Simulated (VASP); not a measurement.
# Be3ZnTe4 in VASP: notebook

Runs on Be3ZnTe4. Level: PBE. Tasks: single point.

Program: VASP 6.6.1. These are calculated values, not measurements. Logs are shortened: lines on timing, memory, paths and dates and some standing lists are left out, and cuts for length are marked.

## (1) The cell of the first run

The structure is trigonal, space group R-3m (No. 166). Conventional cell: a = 7.743 Å, b = 7.743 Å, c = 9.500 Å, α = 90.00°, β = 90.00°, γ = 120.00°. Be (site symmetry 2/m) has 6 Te at 2.74 Å within 3.6 Å. Zn (site symmetry -3m) has 6 Te at 2.74 Å within 3.6 Å. Te (site symmetry -3m) has 6 Be at 2.74 Å within 3.6 Å. Within 3.6 Å of Te (site symmetry 2/m) lie 4 Be at 2.74 Å and 2 Zn at 2.74 Å.

The cell was generated, and may not be a known phase.

## (2) Single point, PBE

Input file INCAR:

```
SYSTEM = Be3ZnTe4
ALGO = Normal ; EDIFF = 1E-6
ENCUT = 600 ; GGA = PE
GGA_COMPAT = .False. ; ISIF = 2
ISMEAR = 0 ; LASPH = .True.
LCHARG = .False. ; LREAL = .False.
LWAVE = .False. ; NBANDS = 31
NELM = 120 ; PREC = Accurate
SIGMA = 0.2
```

Input file KPOINTS:

```
k-points
0
Gamma
  3 3 3
  0 0 0
```

Input file POSCAR:

```
Be3ZnTe4
1.0
    3.8713445124      2.2351217952      3.1666261213
   -3.8713445124      2.2351217952      3.1666261213
    0.0000000000     -4.4702435938      3.1666261190
Be Zn Te
3 1 4
Direct
    0.0000000000      0.0000000000      0.5000000000
    0.5000000000      0.0000000000      0.0000000000
    0.0000000000      0.5000000000      0.0000000000
    0.5000000000      0.5000000000      0.5000000000
    0.0000000000      0.0000000000      0.0000000000
    0.5000000000      0.5000000000      0.0000000000
    0.0000000000      0.5000000000      0.5000000000
    0.5000000000      0.0000000000      0.5000000000
```

Potentials or basis: VASP PAW PBE potentials, release 64 (Be, Zn, Te).

Command:

```
$ cat potpaw_PBE.64/Be/POTCAR potpaw_PBE.64/Zn/POTCAR potpaw_PBE.64/Te/POTCAR > POTCAR
$ mpirun -np 1 vasp_std > vasp.out
```

OUTCAR:

```text
SYSTEM = Be3ZnTe4
   EDIFF = 1E-6
   ENCUT = 600
   GGA = PE
   ISIF = 2
   ISMEAR = 0
   LASPH = .True.
   LREAL = .False.
   NELM = 120
   PREC = Accurate

 ion  position               nearest neighbor table
   1  0.000  0.000  0.500-   7 2.74   8 2.74   7 2.74   8 2.74   5 2.74   5 2.74
   2  0.500  0.000  0.000-   5 2.74   6 2.74   6 2.74   5 2.74   8 2.74   8 2.74
   3  0.000  0.500  0.000-   5 2.74   6 2.74   5 2.74   6 2.74   7 2.74   7 2.74
   4  0.500  0.500  0.500-   7 2.74   8 2.74   8 2.74   7 2.74   6 2.74   6 2.74
   5  0.000  0.000  0.000-   2 2.74   3 2.74   3 2.74   2 2.74   1 2.74   1 2.74
   6  0.500  0.500  0.000-   2 2.74   3 2.74   2 2.74   3 2.74   4 2.74   4 2.74
   7  0.000  0.500  0.500-   1 2.74   4 2.74   1 2.74   4 2.74   3 2.74   3 2.74
   8  0.500  0.000  0.500-   1 2.74   4 2.74   4 2.74   1 2.74   2 2.74   2 2.74

  LATTYP: Found a trigonal (rhomboedric) cell.
 ALAT       =     5.4781930201
 COS(alpha) =     0.0011989797

  Lattice vectors:

 A1 = (   3.8713445124,   2.2351217952,   3.1666261213)
 A2 = (  -3.8713445124,   2.2351217952,   3.1666261213)
 A3 = (   0.0000000000,  -4.4702435938,   3.1666261190)

Analysis of symmetry for initial positions (statically):
=====================================================================
 Subroutine PRICEL returns:
 Original cell was already a primitive cell.

 Routine SETGRP: Setting up the symmetry group for a
 trigonal (rhombohedral) supercell.

 Subroutine GETGRP returns: Found 12 space group operations
 (whereof 12 operations were pure point group operations)
 out of a pool of 12 trial point group operations.

The static configuration has the point symmetry D_3d.

Analysis of symmetry for dynamics (positions and initial velocities):
=====================================================================
 Subroutine PRICEL returns:
 Original cell was already a primitive cell.

 Routine SETGRP: Setting up the symmetry group for a
 trigonal (rhombohedral) supercell.

 Subroutine GETGRP returns: Found 12 space group operations
 (whereof 12 operations were pure point group operations)
 out of a pool of 12 trial point group operations.

The dynamic configuration has the point symmetry D_3d.

 Subroutine INISYM returns: Found 12 space group operations
 (whereof 12 operations are pure point group operations),
 and found     1 'primitive' translations

----------------------------------------------------------------------------------------

                                     Primitive cell

  volume of cell :     164.4035

  direct lattice vectors                    reciprocal lattice vectors
     3.871344512  2.235121795  3.166626121     0.129154096  0.074567152  0.105264506
    -3.871344512  2.235121795  3.166626121    -0.129154096  0.074567152  0.105264506
     0.000000000 -4.470243594  3.166626119     0.000000000 -0.149134304  0.105264506

  length of vectors
     5.478193020  5.478193020  5.478193020     0.182542205  0.182542205  0.182542205

  position of ions in fractional coordinates (direct lattice)
     0.000000000  0.000000000  0.500000000
     0.500000000  0.000000000  0.000000000
     0.000000000  0.500000000  0.000000000
     0.500000000  0.500000000  0.500000000
     0.000000000  0.000000000  0.000000000
     0.500000000  0.500000000  0.000000000
     0.000000000  0.500000000  0.500000000
     0.500000000  0.000000000  0.500000000

  ion indices of the primitive-cell ions
   primitive index   ion index
                 1           1
                 2           2
                 3           3
                 4           4
                 5           5
                 6           6
                 7           7
                 8           8

----------------------------------------------------------------------------------------

 KPOINTS: k-points

Automatic generation of k-mesh.
 Grid dimensions read from file:
 generate k-points for:    3    3    3

 Generating k-lattice:

  Cartesian coordinates                     Fractional coordinates (reciprocal lattice)
     0.043051365  0.024855717  0.035088169     0.333333333  0.000000000  0.000000000
    -0.043051365  0.024855717  0.035088169     0.000000000  0.333333333  0.000000000
     0.000000000 -0.049711435  0.035088169     0.000000000  0.000000000  0.333333333

  Length of vectors
     0.060847402  0.060847402  0.060847402

  Shift w.r.t. Gamma in fractional coordinates (k-lattice)
     0.000000000  0.000000000  0.000000000

 Subroutine IBZKPT returns following result:
 ===========================================

 Found      6 irreducible k-points:

 Following reciprocal coordinates:
            Coordinates               Weight
  0.000000  0.000000  0.000000      1.000000
  0.333333 -0.000000 -0.000000      6.000000
  0.333333  0.333333 -0.000000      6.000000
 -0.333333  0.333333  0.000000      6.000000
  0.333333  0.333333  0.333333      2.000000
 -0.333333  0.333333  0.333333      6.000000
   k-points           NKPTS =      6   k-points in BZ     NKDIM =      6   number of bands    NBANDS=     31
   number of dos      NEDOS =    301   number of ions     NIONS =      8
   total plane-waves  NPLWV = 110592
   dimension x,y,z NGX =    48 NGY =   48 NGZ =   48
   dimension x,y,z NGXF=    96 NGYF=   96 NGZF=   96
   ions per type =               3   1   4
   NGX,Y,Z   is equivalent  to a cutoff of  14.57, 14.57, 14.57 a.u.
   NGXF,Y,Z  is equivalent  to a cutoff of  29.13, 29.13, 29.13 a.u.
 SYSTEM =  Be3ZnTe4
   PREC   = accura    normal or accurate (medium, high low for compatibility)
   ISTART =      0    job   : 0-new  1-cont  2-samecut
   ICHARG =      2    charge: 1-file 2-atom 10-const
   ISPIN  =      1    spin polarized calculation?
   LNONCOLLINEAR =      F non collinear calculations
   LSORBIT =      F    spin-orbit coupling
   LASPH  =      T    aspherical Exc in radial PAW
   ENCUT  =  600.0 eV  44.10 Ry    6.64 a.u.  10.94 10.94 10.94*2*pi/ulx,y,z
   NELM   =    120;   NELMIN=  2; NELMDL= -5     # of ELM steps
   EDIFF  = 0.1E-05   stopping-criterion for ELM
   LREAL  =      F    real-space projection
   EDIFFG = 0.1E-04   stopping-criterion for IOM
   NSW    =      0    number of steps for IOM
   IBRION =     -1    ionic relax: 0-MD 1-quasi-New 2-CG
   NFREE  =      0    steps in history (QN), initial steepest desc. (CG)
   ISIF   =      2    stress and relaxation
   ISYM   =      2    0-nonsym 1-usesym 2-fastsym
   POTIM  = 0.5000    time-step for ionic-motion
   TEBEG  =    0.0;   TEEND  =   0.0 temperature during run
   PSTRESS=    0.0 pullay stress
   NELECT =      42.0000    total number of electrons
   NUPDOWN=      -1.0000    fix difference up-down
   EMIN   =  10.00;   EMAX   =-10.00  energy-range for DOS
   EFERMI =   0.00;   METHOD = LEGACY
   ISMEAR =     0;   SIGMA  =   0.20  broadening in eV -4-tet -1-fermi 0-gaus
   EFERMI_NEDOS =   21; number of points for ismear=-14 and -15
   IALGO  =     38    algorithm
   IMIX   =      4    mixing-type and parameters
     AMIX     =   0.40;   BMIX     =  1.00
     AMIX_MAG =   1.60;   BMIX_MAG =  1.00
  volume/ion in A,a.u.               =      20.55       138.68
  Fermi-wavevector in a.u.,A,eV,Ry     =   1.038774  1.962997 14.681375  1.079051
  Thomas-Fermi vector in A             =   2.173273
   LORBIT       =      0    0 simple, 1 ext, 2 COOP (PROOUT), +10 PAW based schemes
   GGA     = PE    functional components
   LHFCALC =     F    Hartree Fock is set to
   AEXX    =    0.0000 exact exchange contribution
   IVDW    =     0    specifies the selected vdW correction
   LEPSILON=     F    determine dielectric tensor
   LRPA    =     F    only Hartree local field effects (RPA)
 non-spin polarized calculation
 Gauss-broadening in eV      SIGMA  =   0.20
  energy-cutoff  :      600.00
  volume of cell :      164.40
 maximum number of plane-waves:      5499
 NGX is ok and might be reduce to    48

 number of electron      41.9999986 magnetization

 Free energy of the ion-electron system (eV)
  ---------------------------------------------------
  ext. energy  EPLUGINS =         0.00000000
  ---------------------------------------------------
  free energy    TOTEN  =       -24.28387260 eV

  energy without entropy =      -24.24036180  energy(sigma->0) =      -24.26211720

 E-fermi :   6.6602     XC(G=0):  -9.9636

 val. band max:        6.3323113773   @ k =   0.3333  -0.0000  -0.0000
 cond. band min:       6.7467889949   @ k =  -0.3333   0.3333   0.0000
 fundamental gap:      0.4144776176
 Fermi energy:         6.6601710818

 k-point     1 :       0.0000    0.0000    0.0000
  band No.  band energies     occupation
      1      -6.5522      2.00000
      2      -4.2616      2.00000
      3      -4.2616      2.00000
      4      -4.0753      2.00000
      5      -0.6749      2.00000
      6      -0.6748      2.00000
[... 23 lines left out ...]
     30      12.8514      0.00000
     31      12.8571      0.00000

 k-point     2 :       0.3333   -0.0000   -0.0000
  band No.  band energies     occupation
      1      -6.1272      2.00000
      2      -5.0062      2.00000
      3      -4.2348      2.00000
      4      -4.0366      2.00000
      5      -0.8470      2.00000
      6      -0.7080      2.00000
[... 23 lines left out ...]
     30      11.8420      0.00000
     31      11.8420      0.00000

 k-point     3 :       0.3333    0.3333   -0.0000
  band No.  band energies     occupation
      1      -5.7350      2.00000
      2      -4.7653      2.00000
      3      -4.7514      2.00000
      4      -4.2906      2.00000
      5      -0.8823      2.00000
      6      -0.7675      2.00000
[... 23 lines left out ...]
     30      11.9905      0.00000
     31      12.2870      0.00000

 k-point     4 :      -0.3333    0.3333    0.0000
  band No.  band energies     occupation
      1      -5.7325      2.00000
      2      -4.7688      2.00000
      3      -4.7552      2.00000
      4      -4.2865      2.00000
      5      -0.8824      2.00000
      6      -0.7669      2.00000
[... 23 lines left out ...]
     30      11.9867      0.00000
     31      12.2948      0.00000

 k-point     5 :       0.3333    0.3333    0.3333
  band No.  band energies     occupation
      1      -5.3967      2.00000
      2      -4.6791      2.00000
      3      -4.6791      2.00000
      4      -4.5976      2.00000
      5      -0.8750      2.00000
      6      -0.8750      2.00000
[... 23 lines left out ...]
     30      10.9168      0.00000
     31      11.4404      0.00000

 k-point     6 :      -0.3333    0.3333    0.3333
  band No.  band energies     occupation
      1      -5.3913      2.00000
      2      -4.6845      2.00000
      3      -4.6794      2.00000
      4      -4.6002      2.00000
      5      -0.8751      2.00000
      6      -0.8749      2.00000
[... 23 lines left out ...]
     30      10.9269      0.00000
     31      11.4533      0.00000

------------------------ aborting loop because EDIFF is reached ----------------------------------------

  FORCE on cell =-STRESS in cart. coord.  units (eV):
  Direction    XX          YY          ZZ          XY          YZ          ZX
  --------------------------------------------------------------------------------------
  -------------------------------------------------------------------------------------
  Total       -0.1500044     -0.1500044     -0.3012518      0.0000000      0.0000000      0.0000000
  in kB       -1.4618527     -1.4618527     -2.9358186      0.0000000      0.0000000      0.0000000
  external PRESSURE =      -1.9531746 kB  Pullay stress =       0.0000000 kB

 VOLUME and BASIS-vectors are now :
 -----------------------------------------------------------------------------
  energy-cutoff  :      600.00
  volume of cell :      164.40
      direct lattice vectors                 reciprocal lattice vectors
     3.871344512  2.235121795  3.166626121     0.129154096  0.074567152  0.105264506
    -3.871344512  2.235121795  3.166626121    -0.129154096  0.074567152  0.105264506
     0.000000000 -4.470243594  3.166626119     0.000000000 -0.149134304  0.105264506

 POSITION                                       TOTAL-FORCE (eV/Angst)
 -----------------------------------------------------------------------------------
      0.00000     -2.23512      1.58331        -0.000000      0.000000     -0.000000
      1.93567      1.11756      1.58331        -0.000000      0.000000     -0.000000
     -1.93567      1.11756      1.58331         0.000000      0.000000     -0.000000
      0.00000     -0.00000      4.74994        -0.000000     -0.000000      0.000000
      0.00000      0.00000      0.00000        -0.000000      0.000000     -0.000000
      0.00000      2.23512      3.16663         0.000000      0.000000     -0.000000
     -1.93567     -1.11756      3.16663        -0.000000      0.000000     -0.000000
      1.93567     -1.11756      3.16663         0.000000      0.000000     -0.000000
 -----------------------------------------------------------------------------------
    total drift:                                0.000000      0.000000     -0.000000

  FREE ENERGIE OF THE ION-ELECTRON SYSTEM (eV)
  ---------------------------------------------------
  free  energy   TOTEN  =       -24.2838726020 eV

  energy  without entropy=      -24.2403617980  energy(sigma->0) =      -24.26211720
```

It took 52 s on 1 thread of Intel Xeon 8481C, shared host; peak memory 0.33 GiB.

Results:

```yaml
Free_energy: -24.2839 eV
Pressure: -0.2 GPa
Band_gap_on_the_k_mesh: zero (bands 21 and 22 overlap by 0.54 eV)
```

Caveat: the k points lie up to 0.38 Å⁻¹ apart, too coarse for converged energies and pressures of a metal; semilocal functionals underestimate gaps, and a narrow one can read as zero; spin-orbit coupling is left out, which moves the levels of the heavy elements.

## (3) Single point, PBE

This run uses another cell than the first one, of 20.66 Å³/atom.

Input file INCAR:

```
ALGO     = Normal         # electronic algorithm
EDIFF    = 1E-6           # SCF threshold, eV
ENCUT    = 600            # plane-wave cutoff, eV
GGA      = PE             # functional
GGA_COMPAT= F            
ISIF     = 2              # what is computed and relaxed
ISMEAR   = 0              # smearing method
LASPH    = T              # aspherical terms in the spheres
LCHARG   = F              # write CHGCAR
LREAL    = F              # projectors in reciprocal space
LWAVE    = F              # write WAVECAR
NBANDS   = 31             # bands
NELM     = 120            # most SCF steps
PREC     = Accurate       # precision mode
SIGMA    = 0.2            # smearing width, eV
```

Input file KPOINTS:

```
k-points
0
Gamma
  3 3 3
```

Input file POSCAR:

```
Be3ZnTe4
1.0
    5.4878787029      0.0000000000      0.0000000000
    0.0000000000      5.4878787029      0.0000000000
    0.0000000000      0.0000000000      5.4878787029
Be Zn Te
3 1 4
Direct
    0.0000000000      0.5000000000      0.5000000000
    0.5000000000      0.0000000000      0.5000000000
    0.5000000000      0.5000000000      0.0000000000
    0.0000000000      0.0000000000      0.0000000000
    0.5000000000      0.0000000000      0.0000000000
    0.0000000000      0.5000000000      0.0000000000
    0.0000000000      0.0000000000      0.5000000000
    0.5000000000      0.5000000000      0.5000000000
```

Potentials or basis: VASP PAW PBE potentials, release 64 (Be, Zn, Te).

Command:

```
$ cat potpaw_PBE.64/Be/POTCAR potpaw_PBE.64/Zn/POTCAR potpaw_PBE.64/Te/POTCAR > POTCAR
$ mpirun -np 1 vasp_std > vasp.out
```

Wall time 41 s (1 thread of Intel Xeon (Emerald Rapids), shared host); peak memory 0.32 GiB.

It converged, with:

```
Free energy            : -24.2820 eV
Pressure               : -0.5 GPa
Band gap on the k mesh : zero (bands 21 and 22 overlap by 0.51 eV)
```

Levels at points of the mesh, in eV from the Fermi level:
| k point | band 17 | band 18 | band 19 | band 20 | band 21 | band 22 | band 23 | band 24 | band 25 | band 26 |
| --- | --- | --- | --- | --- | --- | --- | --- | --- | --- | --- |
| (0.00, 0.00, 0.00) | -2.90 | -2.90 | -1.78 | -1.08 | -1.08 | -0.42 | -0.42 | -0.42 | 2.17 | 3.20 |

Caveat: the k points lie up to 0.38 Å⁻¹ apart, too coarse for converged energies and pressures of a metal; semilocal functionals underestimate gaps, and a narrow one can read as zero; spin-orbit coupling is left out, which moves the levels of the heavy elements.

The gap in the log of VASP goes by the Fermi energy; the results here count the filled bands.